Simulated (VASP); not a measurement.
# CoSi (P1) in VASP: single point with PBE

Aim: the single point of CoSi with PBE.

All numbers are computed with VASP 6.6.1; they aren't measurements. Logs are shortened: lines on timing, memory, paths and dates and some standing lists are left out, and cuts for length are marked.

### Step 1. The cell of the first run

The typed cell holds 8 atoms: a = 4.431 Å, b = 4.431 Å, c = 4.431 Å, α = 90.00°, β = 90.00°, γ = 90.00°.

### Step 2. Single point, PBE (atom 2 moved 0.45 Å)

INCAR reads:

```
SYSTEM = CoSi
PREC = Accurate
ENCUT = 520
EDIFF = 1E-6
ISMEAR = 0
SIGMA = 0.15
LREAL = .FALSE.
LASPH = .TRUE.
NELM = 100
ALGO = Normal
ISIF = 2
LWAVE = .FALSE.
LCHARG = .FALSE.
GGA = PE
NBANDS = 36
```

KPOINTS reads:

```
Automatic mesh
0
G
  8 8 8
  0 0 0
```

POSCAR reads:

```
CoSi
1.0
    4.4308490736      0.0000000000      0.0000000000
    0.0000000000      4.4308490736      0.0000000000
    0.0000000000      0.0000000000      4.4308490736
Co Si
4 4
Direct
    0.1331852205      0.1418899144      0.1483861473
    0.4378169278      0.8768840704      0.6214482643
    0.6331852205      0.3518520906      0.8583483235
    0.8431473967      0.6418899144      0.3583483235
    0.8313260190      0.8400307129      0.8465269458
    0.6450065982      0.1537112921      0.3465269458
    0.3313260190      0.6537112921      0.1602075250
    0.1450065982      0.3400307129      0.6602075250
```

Potentials or basis: VASP PAW PBE potentials, release 64 (Co, Si).

Launch:

```sh
$ cat potpaw_PBE.64/Co/POTCAR potpaw_PBE.64/Si/POTCAR > POTCAR
$ mpirun -np 1 vasp_std > vasp.out
```

OUTCAR:

```text
SYSTEM = CoSi
   PREC = Accurate
   ENCUT = 520
   EDIFF = 1E-6
   ISMEAR = 0
   LREAL = .FALSE.
   LASPH = .TRUE.
   NELM = 100
   ISIF = 2
   GGA = PE

 ion  position               nearest neighbor table
   1  0.133  0.142  0.148-   5 2.32   7 2.34   6 2.34   8 2.34   6 2.43   8 2.43   7 2.43   3 2.72
                             3 2.72   4 2.72   4 2.72   2 2.76   2 2.94
   2  0.438  0.877  0.621-   6 1.96   5 2.02   7 2.32   4 2.38   8 2.43   3 2.51   7 2.63   3 2.69
                             8 2.71   1 2.76   5 2.87   1 2.94   4 3.06
   3  0.633  0.352  0.858-   7 2.32   6 2.34   5 2.34   8 2.34   5 2.43   8 2.43   6 2.43   2 2.51
                             2 2.69   4 2.72   4 2.72   1 2.72   1 2.72
   4  0.843  0.642  0.358-   8 2.32   6 2.34   5 2.34   7 2.34   2 2.38   7 2.43   6 2.43   5 2.43
                             3 2.72   3 2.72   1 2.72   1 2.72   2 3.06
   5  0.831  0.840  0.847-   2 2.02   1 2.32   4 2.34   3 2.34   3 2.43   4 2.43   6 2.74   7 2.74
                             8 2.74   6 2.74   8 2.74   7 2.74   2 2.87
   6  0.645  0.154  0.347-   2 1.96   3 2.34   4 2.34   1 2.34   1 2.43   3 2.43   4 2.43   8 2.74
                             5 2.74   5 2.74   7 2.74   7 2.74   8 2.74
   7  0.331  0.654  0.160-   3 2.32   2 2.32   1 2.34   4 2.34   4 2.43   1 2.43   2 2.63   8 2.74
                             5 2.74   8 2.74   6 2.74   6 2.74   5 2.74
   8  0.145  0.340  0.660-   4 2.32   3 2.34   1 2.34   1 2.43   3 2.43   2 2.43   2 2.71   7 2.74
                             5 2.74   7 2.74   5 2.74   6 2.74   6 2.74

  LATTYP: Found a simple cubic cell.
 ALAT       =     4.4308490736

  Lattice vectors:

 A1 = (   4.4308490736,   0.0000000000,   0.0000000000)
 A2 = (   0.0000000000,   4.4308490736,   0.0000000000)
 A3 = (   0.0000000000,   0.0000000000,   4.4308490736)

Analysis of symmetry for initial positions (statically):
=====================================================================
 Subroutine PRICEL returns:
 Original cell was already a primitive cell.

 Routine SETGRP: Setting up the symmetry group for a
 simple cubic supercell.

 Subroutine GETGRP returns: Found  1 space group operations
 (whereof  1 operations were pure point group operations)
 out of a pool of 48 trial point group operations.

The static configuration has the point symmetry C_1 .

Analysis of symmetry for dynamics (positions and initial velocities):
=====================================================================
 Subroutine PRICEL returns:
 Original cell was already a primitive cell.

 Routine SETGRP: Setting up the symmetry group for a
 simple cubic supercell.

 Subroutine GETGRP returns: Found  1 space group operations
 (whereof  1 operations were pure point group operations)
 out of a pool of 48 trial point group operations.

The dynamic configuration has the point symmetry C_1 .

 Subroutine INISYM returns: Found  1 space group operations
 (whereof  1 operations are pure point group operations),
 and found     1 'primitive' translations

----------------------------------------------------------------------------------------

                                     Primitive cell

  volume of cell :      86.9883

  direct lattice vectors                    reciprocal lattice vectors
     4.430849074  0.000000000  0.000000000     0.225690377  0.000000000  0.000000000
     0.000000000  4.430849074  0.000000000     0.000000000  0.225690377  0.000000000
     0.000000000  0.000000000  4.430849074     0.000000000  0.000000000  0.225690377

  length of vectors
     4.430849074  4.430849074  4.430849074     0.225690377  0.225690377  0.225690377

  position of ions in fractional coordinates (direct lattice)
     0.133185221  0.141889914  0.148386147
     0.437816928  0.876884070  0.621448264
     0.633185221  0.351852091  0.858348324
     0.843147397  0.641889914  0.358348324
     0.831326019  0.840030713  0.846526946
     0.645006598  0.153711292  0.346526946
     0.331326019  0.653711292  0.160207525
     0.145006598  0.340030713  0.660207525

  ion indices of the primitive-cell ions
   primitive index   ion index
                 1           1
                 2           2
                 3           3
                 4           4
                 5           5
                 6           6
                 7           7
                 8           8

----------------------------------------------------------------------------------------

 KPOINTS: Automatic mesh

Automatic generation of k-mesh.
 Grid dimensions read from file:
 generate k-points for:    8    8    8

 Generating k-lattice:

  Cartesian coordinates                     Fractional coordinates (reciprocal lattice)
     0.028211297  0.000000000  0.000000000     0.125000000  0.000000000  0.000000000
     0.000000000  0.028211297  0.000000000     0.000000000  0.125000000  0.000000000
     0.000000000  0.000000000  0.028211297     0.000000000  0.000000000  0.125000000

  Length of vectors
     0.028211297  0.028211297  0.028211297

  Shift w.r.t. Gamma in fractional coordinates (k-lattice)
     0.000000000  0.000000000  0.000000000

 Subroutine IBZKPT returns following result:
 ===========================================

 Found    260 irreducible k-points:

 Following reciprocal coordinates:
            Coordinates               Weight
  0.000000  0.000000  0.000000      1.000000
  0.125000  0.000000  0.000000      2.000000
  0.000000  0.125000  0.000000      2.000000
  0.000000  0.000000  0.125000      2.000000
  0.250000  0.000000  0.000000      2.000000
  0.000000  0.250000  0.000000      2.000000
[... 16 lines left out ...]
 -0.125000  0.250000  0.000000      2.000000
 -0.250000  0.000000  0.125000      2.000000
 [... further k-points ...]
   k-points           NKPTS =    260   k-points in BZ     NKDIM =    260   number of bands    NBANDS=     36
   number of dos      NEDOS =    301   number of ions     NIONS =      8
   total plane-waves  NPLWV =  46656
   dimension x,y,z NGX =    36 NGY =   36 NGZ =   36
   dimension x,y,z NGXF=    72 NGYF=   72 NGZF=   72
   ions per type =               4   4
   NGX,Y,Z   is equivalent  to a cutoff of  13.51, 13.51, 13.51 a.u.
   NGXF,Y,Z  is equivalent  to a cutoff of  27.01, 27.01, 27.01 a.u.
 SYSTEM =  CoSi
   PREC   = accura    normal or accurate (medium, high low for compatibility)
   ISTART =      0    job   : 0-new  1-cont  2-samecut
   ICHARG =      2    charge: 1-file 2-atom 10-const
   ISPIN  =      1    spin polarized calculation?
   LNONCOLLINEAR =      F non collinear calculations
   LSORBIT =      F    spin-orbit coupling
   LASPH  =      T    aspherical Exc in radial PAW
   ENCUT  =  520.0 eV  38.22 Ry    6.18 a.u.   8.24  8.24  8.24*2*pi/ulx,y,z
   NELM   =    100;   NELMIN=  2; NELMDL= -5     # of ELM steps
   EDIFF  = 0.1E-05   stopping-criterion for ELM
   LREAL  =      F    real-space projection
   EDIFFG = 0.1E-04   stopping-criterion for IOM
   NSW    =      0    number of steps for IOM
   IBRION =     -1    ionic relax: 0-MD 1-quasi-New 2-CG
   NFREE  =      0    steps in history (QN), initial steepest desc. (CG)
   ISIF   =      2    stress and relaxation
   ISYM   =      2    0-nonsym 1-usesym 2-fastsym
   POTIM  = 0.5000    time-step for ionic-motion
   TEBEG  =    0.0;   TEEND  =   0.0 temperature during run
   PSTRESS=    0.0 pullay stress
   NELECT =      52.0000    total number of electrons
   NUPDOWN=      -1.0000    fix difference up-down
   EMIN   =  10.00;   EMAX   =-10.00  energy-range for DOS
   EFERMI =   0.00;   METHOD = LEGACY
   ISMEAR =     0;   SIGMA  =   0.15  broadening in eV -4-tet -1-fermi 0-gaus
   EFERMI_NEDOS =   21; number of points for ismear=-14 and -15
   IALGO  =     38    algorithm
   IMIX   =      4    mixing-type and parameters
     AMIX     =   0.40;   BMIX     =  1.00
     AMIX_MAG =   1.60;   BMIX_MAG =  1.00
  volume/ion in A,a.u.               =      10.87        73.38
  Fermi-wavevector in a.u.,A,eV,Ry     =   1.379079  2.606080 25.876342  1.901858
  Thomas-Fermi vector in A             =   2.504081
   LORBIT       =      0    0 simple, 1 ext, 2 COOP (PROOUT), +10 PAW based schemes
   GGA     = PE    functional components
   LHFCALC =     F    Hartree Fock is set to
   AEXX    =    0.0000 exact exchange contribution
   IVDW    =     0    specifies the selected vdW correction
   LEPSILON=     F    determine dielectric tensor
   LRPA    =     F    only Hartree local field effects (RPA)
 non-spin polarized calculation
 Gauss-broadening in eV      SIGMA  =   0.15
  energy-cutoff  :      520.00
  volume of cell :       86.99
 maximum number of plane-waves:      2360
 NGX is ok and might be reduce to    36
   NGX = 17   NGY = 17   NGZ = 17

 number of electron      52.0000002 magnetization

 Free energy of the ion-electron system (eV)
  ---------------------------------------------------
  ext. energy  EPLUGINS =         0.00000000
  ---------------------------------------------------
  free energy    TOTEN  =       -53.26922136 eV

  energy without entropy =      -53.24802746  energy(sigma->0) =      -53.25862441

 E-fermi :  12.1844     XC(G=0): -12.8379

 val. band max:       12.1815274612   @ k =   0.1250   0.1250   0.0000
 cond. band min:      12.1853092680   @ k =   0.5000   0.5000   0.3750
 fundamental gap:      0.0037818069
 Fermi energy:        12.1844418941

 k-point     1 :       0.0000    0.0000    0.0000
  band No.  band energies     occupation
      1      -1.5506      2.00000
      2       3.8768      2.00000
      3       3.9205      2.00000
      4       3.9629      2.00000
      5       6.6157      2.00000
      6       6.6739      2.00000
[... 28 lines left out ...]
     35      15.8554      0.00000
     36      17.1852      0.00000

 k-point     2 :       0.1250    0.0000    0.0000
  band No.  band energies     occupation
      1      -1.4346      2.00000
      2       3.1358      2.00000
      3       3.9828      2.00000
      4       4.4981      2.00000
      5       6.1907      2.00000
      6       6.7465      2.00000
[... 28 lines left out ...]
     35      16.1894      0.00000
     36      17.3569      0.00000
[... 817 lines left out ...]
     35      17.0166      0.00000
     36      17.2940      0.00000

 k-point    24 :      -0.2500    0.0000    0.1250
  band No.  band energies     occupation
      1      -0.9774      2.00000
      2       2.2159      2.00000
      3       3.7631      2.00000
      4       5.0971      2.00000
      5       5.9318      2.00000
      6       6.6758      2.00000
[... 28 lines left out ...]
     35      16.9547      0.00000
     36      17.2590      0.00000

 [... further k-points ...]
[... 5 lines left out ...]
  --------------------------------------------------------------------------------------
  -------------------------------------------------------------------------------------
  Total        6.8577431      4.5255978      4.8181926      1.7414512     -1.7811271     -0.2666286
  in kB      126.3080193     83.3538503     88.7429514     32.0745838    -32.8053452     -4.9108469
  external PRESSURE =      99.4682737 kB  Pullay stress =       0.0000000 kB

 VOLUME and BASIS-vectors are now :
 -----------------------------------------------------------------------------
  energy-cutoff  :      520.00
  volume of cell :       86.99
      direct lattice vectors                 reciprocal lattice vectors
     4.430849074  0.000000000  0.000000000     0.225690377  0.000000000  0.000000000
     0.000000000  4.430849074  0.000000000     0.000000000  0.225690377  0.000000000
     0.000000000  0.000000000  4.430849074     0.000000000  0.000000000  0.225690377

 POSITION                                       TOTAL-FORCE (eV/Angst)
 -----------------------------------------------------------------------------------
      0.59012      0.62869      0.65748         0.181071     -0.169381     -0.390727
      1.93990      3.88534      2.75354        -7.044931     -2.110409      1.833682
      2.80555      1.55900      3.80321         0.141681      0.757347      0.383702
      3.73586      2.84412      1.58779         1.461126     -0.809898     -0.593821
      3.68348      3.72205      3.75083         2.562111     -0.150884      1.441563
      2.85793      0.68107      1.53541         1.967816      2.552150     -2.518566
      1.46806      2.89650      0.70986         0.277719     -0.016770     -0.045538
      0.64250      1.50662      2.92528         0.453408     -0.052155     -0.110295
 -----------------------------------------------------------------------------------
    total drift:                                0.000357      0.000389     -0.000404

  FREE ENERGIE OF THE ION-ELECTRON SYSTEM (eV)
  ---------------------------------------------------
  free  energy   TOTEN  =       -53.2692213580 eV

  energy  without entropy=      -53.2480274571  energy(sigma->0) =      -53.25862441
```

Run time: 15 min. Hardware: 1 thread of AMD EPYC 7R43 (Zen 3), shared host; peak memory 0.63 GiB.

Results:

```yaml
Free_energy: -53.2692 eV
Pressure: 9.9 GPa
Largest_force: 7.579 eV/Å
Band_gap_on_the_k_mesh: zero (bands 26 and 27 overlap by 0.27 eV)
```

Forces in eV/Å, atoms in the order of the input:
```
Co   0.181 -0.169 -0.391
Co  -7.045 -2.110  1.834
Co   0.142  0.757  0.384
Co   1.461 -0.810 -0.594
Si   2.562 -0.151  1.442
Si   1.968  2.552 -2.519
Si   0.278 -0.017 -0.046
Si   0.453 -0.052 -0.110
```

Caveat: the cell differs from its parent crystal (atom 2 moved 0.45 Å); the cell stands under pressure; the run has no spin polarisation; forces of over 1 eV/Å act on the atoms, so gaps and moduli don't describe the material at rest. Spin polarisation is off, so any magnetic state and its effect on volume and gap are missing.
